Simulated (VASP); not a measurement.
# W2SeS3 (an interface model) in VASP: single point with PBEsol+D4

Aim: the single point of W2SeS3 (an interface model) with PBEsol+D4.

Program: VASP 6.6.1. These are calculated values, not measurements. Logs are shortened: lines on timing, memory, paths and dates and some standing lists are left out, and cuts for length are marked.

### Step 1. The cell of the first run

The cell holds layers of an interface, 6 atoms: a = 3.160 Å, b = 3.160 Å, c = 24.540 Å, α = 90.00°, β = 90.00°, γ = 120.00°.

### Step 2. Single point, PBEsol+D4

The input, INCAR:

```
  PREC = Accurate
  ENCUT = 400
  EDIFF = 1E-6
  ISMEAR = 0
  SIGMA = 0.04
  LREAL = F
  LASPH = T
  NELM = 120
  ALGO = Normal
  ISIF = 2
  LWAVE = F
  LCHARG = F
  LDIPOL = T
  IDIPOL = 3
  DIPOL = 0.5 0.5 0.499
  GGA = PS
  IVDW = 13
  NBANDS = 35
  GGA_COMPAT = F
  NELMDL = -8
```

The input, KPOINTS:

```
Automatic mesh
0
Gamma
  12 12 1
```

The input, POSCAR:

```
W2SeS3
1.0
    3.1601062658      0.0000000000      0.0000000000
   -1.5800531329      2.7367323049      0.0000000000
    0.0000000000      0.0000000000     24.5400000000
S W Se
3 2 1
Direct
    0.6666666667      0.3333333333      0.2996098624
    0.6666666667      0.3333333333      0.4266687584
    0.6666666667      0.3333333333      0.5692508515
    0.3333333333      0.6666666667      0.3631683316
    0.3333333333      0.6666666667      0.6323015322
    0.6666666667      0.3333333333      0.7024806964
```

Potentials or basis: VASP PAW PBE potentials, release 64 (S, W_sv, Se).

On the command line:

```bash
> cat potpaw_PBE.64/S/POTCAR potpaw_PBE.64/W_sv/POTCAR potpaw_PBE.64/Se/POTCAR > POTCAR
> mpirun -np 1 vasp_std > vasp.out
```

OUTCAR:

```text
PREC = Accurate
   ENCUT = 400
   EDIFF = 1E-6
   ISMEAR = 0
   LREAL = F
   LASPH = T
   NELM = 120
   ISIF = 2
   GGA = PS
   IVDW = 13
   NELMDL = -8

 ion  position               nearest neighbor table
   1  0.667  0.333  0.300-   4 2.40   4 2.40   4 2.40
   2  0.667  0.333  0.427-   4 2.40   4 2.40   4 2.40
   3  0.667  0.333  0.569-   5 2.39   5 2.39   5 2.39
   4  0.333  0.667  0.363-   2 2.40   2 2.40   2 2.40   1 2.40   1 2.40   1 2.40
   5  0.333  0.667  0.632-   3 2.39   3 2.39   3 2.39   6 2.51   6 2.51   6 2.51
   6  0.667  0.333  0.702-   5 2.51   5 2.51   5 2.51

  LATTYP: Found a hexagonal cell.
 ALAT       =     3.1601062658
 C/A-ratio  =     7.7655616413

  Lattice vectors:

 A1 = (   3.1601062658,   0.0000000000,   0.0000000000)
 A2 = (  -1.5800531329,   2.7367323049,   0.0000000000)
 A3 = (   0.0000000000,   0.0000000000,  24.5400000000)

Analysis of symmetry for initial positions (statically):
=====================================================================
 Subroutine PRICEL returns:
 Original cell was already a primitive cell.

 Routine SETGRP: Setting up the symmetry group for a
 hexagonal supercell.

 Subroutine GETGRP returns: Found  6 space group operations
 (whereof  6 operations were pure point group operations)
 out of a pool of 24 trial point group operations.

The static configuration has the point symmetry C_3v.

Analysis of symmetry for dynamics (positions and initial velocities):
=====================================================================
 Subroutine PRICEL returns:
 Original cell was already a primitive cell.

 Routine SETGRP: Setting up the symmetry group for a
 hexagonal supercell.

 Subroutine GETGRP returns: Found  6 space group operations
 (whereof  6 operations were pure point group operations)
 out of a pool of 24 trial point group operations.

The dynamic configuration has the point symmetry C_3v.

 Subroutine INISYM returns: Found  6 space group operations
 (whereof  6 operations are pure point group operations),
 and found     1 'primitive' translations

----------------------------------------------------------------------------------------

                                     Primitive cell

  volume of cell :     212.2309

  direct lattice vectors                    reciprocal lattice vectors
     3.160106266  0.000000000  0.000000000     0.316445055  0.182699637  0.000000000
    -1.580053133  2.736732305  0.000000000     0.000000000  0.365399275  0.000000000
     0.000000000  0.000000000 24.540000000     0.000000000  0.000000000  0.040749796

  length of vectors
     3.160106266  3.160106266 24.540000000     0.365399275  0.365399275  0.040749796

  position of ions in fractional coordinates (direct lattice)
     0.666666667  0.333333333  0.299609862
     0.666666667  0.333333333  0.426668758
     0.666666667  0.333333333  0.569250852
     0.333333333  0.666666667  0.363168332
     0.333333333  0.666666667  0.632301532
     0.666666667  0.333333333  0.702480696

  ion indices of the primitive-cell ions
   primitive index   ion index
                 1           1
                 2           2
                 3           3
                 4           4
                 5           5
                 6           6

----------------------------------------------------------------------------------------

 KPOINTS: Automatic mesh

Automatic generation of k-mesh.
 Grid dimensions read from file:
 generate k-points for:   12   12    1

 Generating k-lattice:

  Cartesian coordinates                     Fractional coordinates (reciprocal lattice)
     0.026370421  0.015224970  0.000000000     0.083333333 -0.000000000  0.000000000
     0.000000000  0.030449940  0.000000000     0.000000000  0.083333333  0.000000000
     0.000000000  0.000000000  0.040749796     0.000000000  0.000000000  1.000000000

  Length of vectors
     0.030449940  0.030449940  0.040749796

  Shift w.r.t. Gamma in fractional coordinates (k-lattice)
     0.000000000  0.000000000  0.000000000

 Subroutine IBZKPT returns following result:
 ===========================================

 Found     19 irreducible k-points:

 Following reciprocal coordinates:
            Coordinates               Weight
  0.000000  0.000000  0.000000      1.000000
  0.083333  0.000000  0.000000      6.000000
  0.166667  0.000000  0.000000      6.000000
  0.250000  0.000000  0.000000      6.000000
  0.333333  0.000000  0.000000      6.000000
  0.416667  0.000000  0.000000      6.000000
[... 11 lines left out ...]
  0.333333  0.250000  0.000000     12.000000
  0.333333  0.333333  0.000000      2.000000
   k-points           NKPTS =     19   k-points in BZ     NKDIM =     19   number of bands    NBANDS=     35
   number of dos      NEDOS =    301   number of ions     NIONS =      6
   total plane-waves  NPLWV =  92160
   dimension x,y,z NGX =    24 NGY =   24 NGZ =  160
   dimension x,y,z NGXF=    48 NGYF=   48 NGZF=  320
   ions per type =               3   2   1
   NGX,Y,Z   is equivalent  to a cutoff of  12.63, 12.63, 10.84 a.u.
   NGXF,Y,Z  is equivalent  to a cutoff of  25.25, 25.25, 21.68 a.u.
 SYSTEM =  unknown system
   PREC   = accura    normal or accurate (medium, high low for compatibility)
   ISTART =      0    job   : 0-new  1-cont  2-samecut
   ICHARG =      2    charge: 1-file 2-atom 10-const
   ISPIN  =      1    spin polarized calculation?
   LNONCOLLINEAR =      F non collinear calculations
   LSORBIT =      F    spin-orbit coupling
   LASPH  =      T    aspherical Exc in radial PAW
   ENCUT  =  400.0 eV  29.40 Ry    5.42 a.u.   5.15  5.15 40.02*2*pi/ulx,y,z
   NELM   =    120;   NELMIN=  2; NELMDL= -8     # of ELM steps
   EDIFF  = 0.1E-05   stopping-criterion for ELM
   LREAL  =      F    real-space projection
   EDIFFG = 0.1E-04   stopping-criterion for IOM
   NSW    =      0    number of steps for IOM
   IBRION =     -1    ionic relax: 0-MD 1-quasi-New 2-CG
   NFREE  =      0    steps in history (QN), initial steepest desc. (CG)
   ISIF   =      2    stress and relaxation
   ISYM   =      2    0-nonsym 1-usesym 2-fastsym
   POTIM  = 0.5000    time-step for ionic-motion
   TEBEG  =    0.0;   TEEND  =   0.0 temperature during run
   PSTRESS=    0.0 pullay stress
   NELECT =      52.0000    total number of electrons
   NUPDOWN=      -1.0000    fix difference up-down
   EMIN   =  10.00;   EMAX   =-10.00  energy-range for DOS
   EFERMI =   0.00;   METHOD = LEGACY
   ISMEAR =     0;   SIGMA  =   0.04  broadening in eV -4-tet -1-fermi 0-gaus
   EFERMI_NEDOS =   21; number of points for ismear=-14 and -15
   IALGO  =     38    algorithm
   IMIX   =      4    mixing-type and parameters
     AMIX     =   0.40;   BMIX     =  1.00
     AMIX_MAG =   1.60;   BMIX_MAG =  1.00
  volume/ion in A,a.u.               =      35.37       238.70
  Fermi-wavevector in a.u.,A,eV,Ry     =   1.024408  1.935851 14.278122  1.049412
  Thomas-Fermi vector in A             =   2.158194
   LORBIT       =      0    0 simple, 1 ext, 2 COOP (PROOUT), +10 PAW based schemes
   GGA     = PS    functional components
   LHFCALC =     F    Hartree Fock is set to
   AEXX    =    0.0000 exact exchange contribution
   IVDW    =    13    specifies the selected vdW correction
   LEPSILON=     F    determine dielectric tensor
   LRPA    =     F    only Hartree local field effects (RPA)
 non-spin polarized calculation
 Gauss-broadening in eV      SIGMA  =   0.04
  energy-cutoff  :      400.00
  volume of cell :      212.23
 maximum number of plane-waves:      3877
 NGX is ok and might be reduce to    24
   NGX = 11   NGY = 11   NGZ = 81

 dipolmoment           0.000000      0.000000      0.000033 electrons x Angstroem

 number of electron      51.9999994 magnetization

 dipolmoment           0.000000      0.000000     -0.032435 electrons x Angstroem

 Free energy of the ion-electron system (eV)
  ---------------------------------------------------
  ext. energy  EPLUGINS =         0.00000000
  ---------------------------------------------------
  free energy    TOTEN  =       -49.41871915 eV

  energy without entropy =      -49.41871915  energy(sigma->0) =      -49.41871915

 E-fermi :   1.2006     XC(G=0):  -6.1334

 val. band max:        0.9939910927   @ k =   0.0000   0.0000   0.0000
 cond. band min:       2.4560419629   @ k =   0.1667   0.1667   0.0000
 fundamental gap:      1.4620508703
 Fermi energy:         1.2005980673

 k-point     1 :       0.0000    0.0000    0.0000
  band No.  band energies     occupation
      1     -73.1558      2.00000
      2     -73.0709      2.00000
      3     -37.4247      2.00000
      4     -37.3850      2.00000
      5     -37.2458      2.00000
      6     -37.2458      2.00000
[... 27 lines left out ...]
     34       4.2055      0.00000
     35       5.3361      0.00000

 k-point     2 :       0.0833    0.0000    0.0000
  band No.  band energies     occupation
      1     -73.1545      2.00000
      2     -73.0697      2.00000
      3     -37.4202      2.00000
      4     -37.3803      2.00000
      5     -37.2708      2.00000
      6     -37.2516      2.00000
[... 27 lines left out ...]
     34       4.2264      0.00000
     35       5.5568      0.00000

 k-point     3 :       0.1667    0.0000    0.0000
  band No.  band energies     occupation
      1     -73.1511      2.00000
      2     -73.0662      2.00000
      3     -37.4078      2.00000
      4     -37.3677      2.00000
      5     -37.3385      2.00000
      6     -37.2673      2.00000
[... 27 lines left out ...]
     34       4.6456      0.00000
     35       6.0004      0.00000

 k-point     4 :       0.2500    0.0000    0.0000
  band No.  band energies     occupation
      1     -73.1464      2.00000
      2     -73.0615      2.00000
      3     -37.4299      2.00000
      4     -37.3909      2.00000
      5     -37.3506      2.00000
      6     -37.3356      2.00000
[... 27 lines left out ...]
     34       5.0950      0.00000
     35       6.6189      0.00000

 k-point     5 :       0.3333    0.0000    0.0000
  band No.  band energies     occupation
      1     -73.1417      2.00000
      2     -73.0569      2.00000
      3     -37.5198      2.00000
      4     -37.4249      2.00000
      5     -37.3739      2.00000
      6     -37.3332      2.00000
[... 448 lines left out ...]
 k-point    17 :       0.2500    0.2500    0.0000
  band No.  band energies     occupation
      1     -73.1370      2.00000
      2     -73.0522      2.00000
      3     -37.5418      2.00000
      4     -37.4465      2.00000
      5     -37.4005      2.00000
      6     -37.3569      2.00000
[... 27 lines left out ...]
     34       6.0870      0.00000
     35       7.2055      0.00000

 k-point    18 :       0.3333    0.2500    0.0000
  band No.  band energies     occupation
      1     -73.1353      2.00000
      2     -73.0505      2.00000
      3     -37.5461      2.00000
      4     -37.4507      2.00000
      5     -37.4369      2.00000
      6     -37.3507      2.00000
[... 27 lines left out ...]
     34       6.2699      0.00000
     35       6.6230      0.00000

 k-point    19 :       0.3333    0.3333    0.0000
  band No.  band energies     occupation
      1     -73.1347      2.00000
      2     -73.0498      2.00000
      3     -37.5175      2.00000
      4     -37.4807      2.00000
      5     -37.4216      2.00000
      6     -37.3871      2.00000
[... 27 lines left out ...]
     34       6.6071      0.00000
     35       6.7172      0.00000

------------------------ aborting loop because EDIFF is reached ----------------------------------------

 vacuum level on the upper side and lower side of the slab       (xc-potential included)        -0.426         0.178

  DFT-D4 for vdW energy calculation

  Edisp (eV):   -1.27917

  FORCE on cell =-STRESS in cart. coord.  units (eV):
  Direction    XX          YY          ZZ          XY          YZ          ZX
  --------------------------------------------------------------------------------------
  -------------------------------------------------------------------------------------
  Total       0.00750     0.00750     0.15713     0.00000     0.00000     0.00000
  in kB       0.05664     0.05664     1.18621     0.00000     0.00000     0.00000
  external pressure =        0.43 kB  Pullay stress =        0.00 kB

 VOLUME and BASIS-vectors are now :
 -----------------------------------------------------------------------------
  energy-cutoff  :      400.00
  volume of cell :      212.23
      direct lattice vectors                 reciprocal lattice vectors
     3.160106266  0.000000000  0.000000000     0.316445055  0.182699637  0.000000000
    -1.580053133  2.736732305  0.000000000     0.000000000  0.365399275  0.000000000
     0.000000000  0.000000000 24.540000000     0.000000000  0.000000000  0.040749796

 POSITION                                       TOTAL-FORCE (eV/Angst)
 -----------------------------------------------------------------------------------
      1.58005      0.91224      7.35243        -0.000000     -0.000000     -0.019655
      1.58005      0.91224     10.47045         0.000000     -0.000000      0.017389
      1.58005      0.91224     13.96942         0.000000     -0.000000     -0.019833
     -0.00000      1.82449      8.91215         0.000000      0.000000     -0.002048
     -0.00000      1.82449     15.51668        -0.000000      0.000000     -0.039710
      1.58005      0.91224     17.23888        -0.000000      0.000000      0.063858
 -----------------------------------------------------------------------------------
    total drift:                                0.000000      0.000000     -0.000272

  FREE ENERGIE OF THE ION-ELECTRON SYSTEM (eV)
  ---------------------------------------------------
  free  energy   TOTEN  =       -50.6978907920 eV

  energy  without entropy=      -50.6978907920  energy(sigma->0) =      -50.69789079

 vacuum level on the upper side and lower side of the slab         5.792         6.387
```

Run time: 3.6 min. Hardware: 1 thread of Intel Xeon 8481C, shared host; peak memory 0.34 GiB.

What came out:

| Quantity | Value |
| --- | --- |
| Free energy | -50.6979 eV |
| Largest force | 0.064 eV/Å |
| Band gap on the k mesh | 1.46 eV (least direct gap 1.85 eV) |
| Dispersion energy per atom | -0.213 eV |

Forces in eV/Å, atoms in the order of the input:
```
S    0.000  0.000 -0.020
S    0.000  0.000  0.017
S    0.000  0.000 -0.020
W    0.000  0.000 -0.002
W    0.000  0.000 -0.040
Se   0.000  0.000  0.064
```

Caveat: the PAW data sets were made with another functional, which shifts forces and pressure a little; spin-orbit coupling is left out, which moves the levels of the heavy elements.
